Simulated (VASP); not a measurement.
# Ta in VASP: a series of runs

The runs below take Ta through single point, relaxation of cell and atoms, with PBEsol.

Program: VASP 6.6.1. These are calculated values, not measurements. Logs are shortened: lines on timing, memory, paths and dates and some standing lists are left out, and cuts for length are marked.

**1. The cell of the first run**

The typed cell holds 3 atoms: a = 4.586 Å, b = 4.586 Å, c = 2.908 Å, α = 90.00°, β = 90.00°, γ = 120.00°.

**2. Single point, PBEsol**

File INCAR:

```
PREC = Accurate ; ENCUT = 500
EDIFF = 1E-6 ; ISMEAR = 0
SIGMA = 0.1 ; LREAL = False
LASPH = True ; NELM = 120
ALGO = Normal ; ISIF = 2
LWAVE = False ; LCHARG = True
GGA = PS ; LELF = True
LVHAR = True ; NBANDS = 24
GGA_COMPAT = False
```

File KPOINTS:

```
Automatic mesh
0
Gamma
  6 6 4
```

File POSCAR:

```
Ta
1.0
    4.5864489601      0.0000000000      0.0000000000
   -2.2932244801      3.9719813126      0.0000000000
    0.0000000000      0.0000000000      2.9075931305
Ta
3
Direct
    0.3334510443      0.0000000000      0.3333333333
    0.0000000000      0.3334510443      0.6666666667
    0.6665489557      0.6665489557      0.0000000000
```

Potentials or basis: VASP PAW PBE potentials, release 64 (Ta_pv).

Run with:

```console
$ cat potpaw_PBE.64/Ta_pv/POTCAR > POTCAR
$ mpirun -np 1 vasp_std > vasp.out
```

OUTCAR:

```text
PREC = Accurate
   ENCUT = 500
   EDIFF = 1E-6
   ISMEAR = 0
   LREAL = False
   LASPH = True
   NELM = 120
   ISIF = 2
   GGA = PS

 ion  position               nearest neighbor table
   1  0.333  0.000  0.333-   3 2.82   3 2.82   2 2.82   2 2.82   3 2.82   2 2.82   2 3.28   2 3.28
                             3 3.28   3 3.28   2 3.28   3 3.28
   2  0.000  0.333  0.667-   3 2.82   3 2.82   1 2.82   1 2.82   3 2.82   1 2.82   1 3.28   1 3.28
                             3 3.28   3 3.28   1 3.28   3 3.28
   3  0.667  0.667  0.000-   2 2.82   1 2.82   2 2.82   1 2.82   1 2.82   2 2.82   2 3.28   1 3.28
                             2 3.28   1 3.28   1 3.28   2 3.28

  LATTYP: Found a hexagonal cell.
 ALAT       =     4.5864489601
 C/A-ratio  =     0.6339530115

  Lattice vectors:

 A1 = (   4.5864489601,   0.0000000000,   0.0000000000)
 A2 = (  -2.2932244801,   3.9719813126,   0.0000000000)
 A3 = (   0.0000000000,   0.0000000000,   2.9075931305)

Analysis of symmetry for initial positions (statically):
=====================================================================
 Subroutine PRICEL returns:
 Original cell was already a primitive cell.

 Routine SETGRP: Setting up the symmetry group for a
 hexagonal supercell.

 Subroutine GETGRP returns: Found  6 space group operations
 (whereof  2 operations were pure point group operations)
 out of a pool of 24 trial point group operations.

The static configuration has the point symmetry C_2 .
 The point group associated with its full space group is D_3 .

Analysis of symmetry for dynamics (positions and initial velocities):
=====================================================================
 Subroutine PRICEL returns:
 Original cell was already a primitive cell.

 Routine SETGRP: Setting up the symmetry group for a
 hexagonal supercell.

 Subroutine GETGRP returns: Found  6 space group operations
 (whereof  2 operations were pure point group operations)
 out of a pool of 24 trial point group operations.

The dynamic configuration has the point symmetry C_2 .
 The point group associated with its full space group is D_3 .

 Subroutine INISYM returns: Found  6 space group operations
 (whereof  2 operations are pure point group operations),
 and found     1 'primitive' translations

----------------------------------------------------------------------------------------

                                     Primitive cell

  volume of cell :      52.9685

  direct lattice vectors                    reciprocal lattice vectors
     4.586448960  0.000000000  0.000000000     0.218033605  0.125881760  0.000000000
    -2.293224480  3.971981313  0.000000000     0.000000000  0.251763521  0.000000000
     0.000000000  0.000000000  2.907593131     0.000000000  0.000000000  0.343927075

  length of vectors
     4.586448960  4.586448960  2.907593131     0.251763521  0.251763521  0.343927075

  position of ions in fractional coordinates (direct lattice)
     0.333451044  0.000000000  0.333333333
     1.000000000  0.333451044  0.666666667
     0.666548956  0.666548956  0.000000000

  ion indices of the primitive-cell ions
   primitive index   ion index
                 1           1
                 2           2
                 3           3

----------------------------------------------------------------------------------------

 KPOINTS: Automatic mesh

Automatic generation of k-mesh.
 Grid dimensions read from file:
 generate k-points for:    6    6    4

 Generating k-lattice:

  Cartesian coordinates                     Fractional coordinates (reciprocal lattice)
     0.036338934  0.020980293  0.000000000     0.166666667 -0.000000000  0.000000000
     0.000000000  0.041960587  0.000000000     0.000000000  0.166666667  0.000000000
     0.000000000  0.000000000  0.085981769     0.000000000  0.000000000  0.250000000

  Length of vectors
     0.041960587  0.041960587  0.085981769

  Shift w.r.t. Gamma in fractional coordinates (k-lattice)
     0.000000000  0.000000000  0.000000000

 Subroutine IBZKPT returns following result:
 ===========================================

 Found     24 irreducible k-points:

 Following reciprocal coordinates:
            Coordinates               Weight
  0.000000  0.000000  0.000000      1.000000
  0.166667  0.000000  0.000000      6.000000
  0.333333  0.000000  0.000000      6.000000
  0.500000  0.000000  0.000000      3.000000
  0.166667  0.166667  0.000000      6.000000
  0.333333  0.166667  0.000000     12.000000
[... 16 lines left out ...]
  0.333333  0.166667  0.500000     12.000000
  0.333333  0.333333  0.500000      2.000000
   k-points           NKPTS =     24   k-points in BZ     NKDIM =     24   number of bands    NBANDS=     24
   number of dos      NEDOS =    301   number of ions     NIONS =      3
   total plane-waves  NPLWV =  31104
   dimension x,y,z NGX =    36 NGY =   36 NGZ =   24
   dimension x,y,z NGXF=    72 NGYF=   72 NGZF=   48
   ions per type =               3
   NGX,Y,Z   is equivalent  to a cutoff of  13.05, 13.05, 13.72 a.u.
   NGXF,Y,Z  is equivalent  to a cutoff of  26.10, 26.10, 27.44 a.u.
 SYSTEM =  unknown system
   PREC   = accura    normal or accurate (medium, high low for compatibility)
   ISTART =      0    job   : 0-new  1-cont  2-samecut
   ICHARG =      2    charge: 1-file 2-atom 10-const
   ISPIN  =      1    spin polarized calculation?
   LNONCOLLINEAR =      F non collinear calculations
   LSORBIT =      F    spin-orbit coupling
   LASPH  =      T    aspherical Exc in radial PAW
   ENCUT  =  500.0 eV  36.75 Ry    6.06 a.u.   8.36  8.36  5.30*2*pi/ulx,y,z
   NELM   =    120;   NELMIN=  2; NELMDL= -5     # of ELM steps
   EDIFF  = 0.1E-05   stopping-criterion for ELM
   LREAL  =      F    real-space projection
   EDIFFG = 0.1E-04   stopping-criterion for IOM
   NSW    =      0    number of steps for IOM
   IBRION =     -1    ionic relax: 0-MD 1-quasi-New 2-CG
   NFREE  =      0    steps in history (QN), initial steepest desc. (CG)
   ISIF   =      2    stress and relaxation
   ISYM   =      2    0-nonsym 1-usesym 2-fastsym
   POTIM  = 0.5000    time-step for ionic-motion
   TEBEG  =    0.0;   TEEND  =   0.0 temperature during run
   PSTRESS=    0.0 pullay stress
   NELECT =      33.0000    total number of electrons
   NUPDOWN=      -1.0000    fix difference up-down
   EMIN   =  10.00;   EMAX   =-10.00  energy-range for DOS
   EFERMI =   0.00;   METHOD = LEGACY
   ISMEAR =     0;   SIGMA  =   0.10  broadening in eV -4-tet -1-fermi 0-gaus
   EFERMI_NEDOS =   21; number of points for ismear=-14 and -15
   IALGO  =     38    algorithm
   IMIX   =      4    mixing-type and parameters
     AMIX     =   0.40;   BMIX     =  1.00
     AMIX_MAG =   1.60;   BMIX_MAG =  1.00
  volume/ion in A,a.u.               =      17.66       119.15
  Fermi-wavevector in a.u.,A,eV,Ry     =   1.398214  2.642242 26.599426  1.955003
  Thomas-Fermi vector in A             =   2.521394
   LORBIT       =      0    0 simple, 1 ext, 2 COOP (PROOUT), +10 PAW based schemes
   GGA     = PS    functional components
   LHFCALC =     F    Hartree Fock is set to
   AEXX    =    0.0000 exact exchange contribution
   IVDW    =     0    specifies the selected vdW correction
   LEPSILON=     F    determine dielectric tensor
   LRPA    =     F    only Hartree local field effects (RPA)
 non-spin polarized calculation
 Gauss-broadening in eV      SIGMA  =   0.10
  energy-cutoff  :      500.00
  volume of cell :       52.97
 maximum number of plane-waves:      1368
 NGX is ok and might be reduce to    36

 number of electron      33.0000004 magnetization

 Free energy of the ion-electron system (eV)
  ---------------------------------------------------
  ext. energy  EPLUGINS =         0.00000000
  ---------------------------------------------------
  free energy    TOTEN  =       -37.69367344 eV

  energy without entropy =      -37.67490432  energy(sigma->0) =      -37.68428888

 E-fermi :   5.4161     XC(G=0): -12.8295

 val. band max:        5.3934605022   @ k =   0.1667   0.1667   0.5000
 cond. band min:       5.4179615802   @ k =   0.1667   0.0000   0.0000
 fundamental gap:      0.0245010780
 Fermi energy:         5.4160815598

 k-point     1 :       0.0000    0.0000    0.0000
  band No.  band energies     occupation
      1     -28.3486      2.00000
      2     -28.3474      2.00000
      3     -28.3474      2.00000
      4     -28.3461      2.00000
      5     -27.7019      2.00000
      6     -27.7019      2.00000
[... 16 lines left out ...]
     23       9.9170      0.00000
     24       9.9185      0.00000

 k-point     2 :       0.1667    0.0000    0.0000
  band No.  band energies     occupation
      1     -28.5557      2.00000
      2     -28.5067      2.00000
      3     -28.1088      2.00000
      4     -28.1008      2.00000
      5     -27.6853      2.00000
      6     -27.6714      2.00000
[... 16 lines left out ...]
     23       9.5880      0.00000
     24      10.1711      0.00000

 k-point     3 :       0.3333    0.0000    0.0000
  band No.  band energies     occupation
      1     -28.6977      2.00000
      2     -28.4719      2.00000
      3     -27.9473      2.00000
      4     -27.8843      2.00000
      5     -27.8773      2.00000
      6     -27.6480      2.00000
[... 16 lines left out ...]
     23       9.8155      0.00000
     24      10.2797      0.00000
[... 514 lines left out ...]
 k-point    23 :       0.3333    0.1667    0.5000
  band No.  band energies     occupation
      1     -28.6607      2.00000
      2     -28.5347      2.00000
      3     -28.4935      2.00000
      4     -28.1244      2.00000
      5     -28.0378      2.00000
      6     -27.8953      2.00000
[... 16 lines left out ...]
     23      11.2773      0.00000
     24      12.1579      0.00000

 k-point    24 :       0.3333    0.3333    0.5000
  band No.  band energies     occupation
      1     -28.6109      2.00000
      2     -28.6105      2.00000
      3     -28.6105      2.00000
      4     -27.9566      2.00000
      5     -27.9566      2.00000
      6     -27.9562      2.00000
[... 16 lines left out ...]
     23      12.6854      0.00000
     24      12.6854      0.00000

------------------------ aborting loop because EDIFF is reached ----------------------------------------

  FORCE on cell =-STRESS in cart. coord.  units (eV):
  Direction    XX          YY          ZZ          XY          YZ          ZX
  --------------------------------------------------------------------------------------
  -------------------------------------------------------------------------------------
  Total        0.1040477      0.1040477      0.0699040     -0.0000000      0.0000000      0.0000000
  in kB        3.1472108      3.1472108      2.1144398     -0.0000000      0.0000000      0.0000000
  external PRESSURE =       2.8029538 kB  Pullay stress =       0.0000000 kB

 VOLUME and BASIS-vectors are now :
 -----------------------------------------------------------------------------
  energy-cutoff  :      500.00
  volume of cell :       52.97
      direct lattice vectors                 reciprocal lattice vectors
     4.586448960  0.000000000  0.000000000     0.218033605  0.125881760  0.000000000
    -2.293224480  3.971981313  0.000000000     0.000000000  0.251763521  0.000000000
     0.000000000  0.000000000  2.907593131     0.000000000  0.000000000  0.343927075

 POSITION                                       TOTAL-FORCE (eV/Angst)
 -----------------------------------------------------------------------------------
      1.52936      0.00000      0.96920        -0.007257      0.000000      0.000000
     -0.76468      1.32446      1.93840         0.003628     -0.006285     -0.000000
      1.52855      2.64752      0.00000         0.003628      0.006285     -0.000000
 -----------------------------------------------------------------------------------
    total drift:                                0.000000     -0.000000     -0.000000

  FREE ENERGIE OF THE ION-ELECTRON SYSTEM (eV)
  ---------------------------------------------------
  free  energy   TOTEN  =       -37.6936734392 eV

  energy  without entropy=      -37.6749043193  energy(sigma->0) =      -37.68428888
```

It took 23 s on 1 thread of Intel Xeon 8481C, shared host; peak memory 0.18 GiB.

Results:

```
Free energy            : -37.6937 eV
Pressure               : 0.3 GPa
Largest force          : 0.007 eV/Å
Band gap on the k mesh : zero (an odd number of electrons rules out a gap without spin polarisation)
```

Forces in eV/Å, atoms in the order of the input:
```
Ta  -0.007  0.000  0.000
Ta   0.004 -0.006  0.000
Ta   0.004  0.006  0.000
```

Stress tensor (GPa, compression positive):
```
0.31 0.00 0.00
0.00 0.31 0.00
0.00 0.00 0.21
```

Caveat: the k points lie up to 0.54 Å⁻¹ apart, too coarse for converged energies and pressures of a metal; the PAW data sets were made with another functional, which shifts forces and pressure a little; spin-orbit coupling is left out, which moves the levels of the heavy elements.

**3. Relaxation of cell and atoms, PBEsol**

File INCAR:

```
ALGO     = Normal         # electronic algorithm
EDIFF    = 1E-7           # SCF threshold, eV
EDIFFG   = -0.01          # ionic threshold
ENCUT    = 500            # plane-wave cutoff, eV
GGA      = PS             # functional
GGA_COMPAT= F            
IBRION   = 2              # ionic algorithm
ISIF     = 3              # what is computed and relaxed
ISMEAR   = 0              # smearing method
LASPH    = T              # aspherical terms in the spheres
LCHARG   = F              # write CHGCAR
LREAL    = F              # projectors in reciprocal space
LWAVE    = F              # write WAVECAR
NELM     = 120            # most SCF steps
NELMIN   = 4            
NSW      = 100            # ionic steps
PREC     = Accurate       # precision mode
SIGMA    = 0.1            # smearing width, eV
```

File KPOINTS:

```
k-points
0
Gamma
  24 24 24
```

File POSCAR:

```
Ta
1.0
   -1.6398797822      1.6398797822      1.6398797822
    1.6398797822     -1.6398797822      1.6398797822
    1.6398797822      1.6398797822     -1.6398797822
Ta
1
Direct
    0.0000000000      0.0000000000      0.0000000000
```

Potentials or basis: VASP PAW PBE potentials, release 64 (Ta_pv).

Run with:

```console
$ cat potpaw_PBE.64/Ta_pv/POTCAR > POTCAR
$ mpirun -np 1 vasp_std > vasp.out
```

OUTCAR:

```text
EDIFF = 1E-7
   EDIFFG = -0.01
   ENCUT = 500
   GGA = PS
   IBRION = 2
   ISIF = 3
   ISMEAR = 0
   LASPH = T
   LREAL = F
   NELM = 120
   NELMIN = 4
   NSW = 100
   PREC = Accurate

 ion  position               nearest neighbor table
   1  0.000  0.000  0.000-

  LATTYP: Found a body centered cubic cell.
 ALAT       =     3.2797595644

  Lattice vectors:

 A1 = (  -1.6398797822,   1.6398797822,   1.6398797822)
 A2 = (   1.6398797822,  -1.6398797822,   1.6398797822)
 A3 = (   1.6398797822,   1.6398797822,  -1.6398797822)

Analysis of symmetry for initial positions (statically):
=====================================================================
 Subroutine PRICEL returns:
 Original cell was already a primitive cell.

 Routine SETGRP: Setting up the symmetry group for a
 body centered cubic supercell.
[... 253 lines left out ...]

 k-point     1 :       0.0000    0.0000    0.0000
  band No.  band energies     occupation
      1     -27.4744      2.00000
      2     -27.4744      2.00000
      3     -27.4744      2.00000
      4      -2.5274      2.00000
      5       6.1945      0.00000
      6       6.1945      0.00000
      7       6.1945      0.00000
      8       9.5330      0.00000
      9       9.5330      0.00000
[... 265 lines left out ...]
 k-point    24 :       0.4583    0.0417    0.0000
  band No.  band energies     occupation
      1     -28.7189      2.00000
      2     -27.8839      2.00000
      3     -27.4921      2.00000
      4       1.0592      2.00000
      5       3.8851      2.00000
      6       7.0047      0.00000
      7       9.4025      0.00000
      8      10.5273      0.00000
      9      13.4746      0.00000

 [... further k-points ...]

------------------------ aborting loop because EDIFF is reached ----------------------------------------

  FORCE on cell =-STRESS in cart. coord.  units (eV):
  Direction    XX          YY          ZZ          XY          YZ          ZX
  --------------------------------------------------------------------------------------
  -------------------------------------------------------------------------------------
  Total        0.0005275      0.0005275      0.0005275     -0.0000000     -0.0000000      0.0000000
  in kB        0.0478254      0.0478254      0.0478254     -0.0000000     -0.0000000      0.0000000
  external PRESSURE =       0.0478254 kB  Pullay stress =       0.0000000 kB
[... 16 lines left out ...]
  FREE ENERGIE OF THE ION-ELECTRON SYSTEM (eV)
  ---------------------------------------------------
  free  energy   TOTEN  =       -12.5544939654 eV

  energy  without entropy=      -12.5483954069  energy(sigma->0) =      -12.55144469

 reached required accuracy - stopping structural energy minimisation
```

OSZICAR:

```text
N       E                     dE             d eps       ncg     rms          rms(c)
DAV:   1     0.447303043704E+02    0.44730E+02   -0.65047E+03  7434   0.114E+03
DAV:   2    -0.123997505620E+02   -0.57130E+02   -0.56284E+02  9407   0.243E+02
DAV:   3    -0.130462610981E+02   -0.64651E+00   -0.62116E+00  8730   0.260E+01
DAV:   4    -0.130503379924E+02   -0.40769E-02   -0.40698E-02  8510   0.173E+00
[... 17 lines left out ...]
DAV:   1    -0.125556753592E+02   -0.13990E-02   -0.39463E-02  7552   0.291E+00    0.315E-01
DAV:   2    -0.125547055232E+02    0.96984E-03   -0.13220E-03  7580   0.466E-01    0.107E-01
DAV:   3    -0.125544885996E+02    0.21692E-03   -0.70326E-04  7707   0.328E-01    0.407E-02
DAV:   4    -0.125544939261E+02   -0.53265E-05   -0.92756E-06  8757   0.340E-02    0.399E-03
DAV:   5    -0.125544939654E+02   -0.39331E-07   -0.73748E-07  7729   0.103E-02
   3 F= -.12554494E+02 E0= -.12551445E+02  d E =-.386364E-04
```

Wall time 76 s (1 thread of Intel Xeon 8481C, shared host); peak memory 0.2 GiB.

Results:

| Property | Result |
| --- | --- |
| Free energy | -12.5545 eV |
| Relaxed volume | 17.67 Å³/atom |
| Relaxed cell | a = 2.842 Å, b = 2.842 Å, c = 2.842 Å, α = 109.47°, β = 109.47°, γ = 109.47° |
| Space group after relaxing (to 0.1 Å) | Im-3m (No. 229) |
| Energy gained by relaxing | 0.0 meV/atom |
| Ionic steps | 3 |
| Pressure after relaxing | 0.0 GPa |
| Band gap on the k mesh | zero (an odd number of electrons rules out a gap without spin polarisation) |

Final structure:
```
Ta
1.0
    -1.64088    1.64088    1.64088
     1.64088   -1.64088    1.64088
     1.64088    1.64088   -1.64088
Ta
1
Cartesian
  0.0000 0.0000 0.0000
```

Levels at points of the mesh, in eV from the Fermi level:
| k point | band 2 | band 3 | band 4 | band 5 | band 6 | band 7 | band 8 | band 9 |
| --- | --- | --- | --- | --- | --- | --- | --- | --- |
| (0.00, 0.00, 0.00) | -32.93 | -32.93 | -7.99 | 0.73 | 0.73 | 0.73 | 4.07 | 4.07 |
| (0.50, 0.00, 0.00) | -33.34 | -32.94 | -4.46 | -1.60 | 1.71 | 3.97 | 5.02 | 8.01 |
| (0.50, 0.50, 0.50) | -33.81 | -33.81 | -3.91 | -3.91 | 7.01 | 7.01 | 7.01 | 8.85 |

Caveat: the PAW data sets were made with another functional, which shifts forces and pressure a little; spin-orbit coupling is left out, which moves the levels of the heavy elements.

[end of part 1 of 2]

The gap in the log of VASP goes by the Fermi energy; the results here count the filled bands.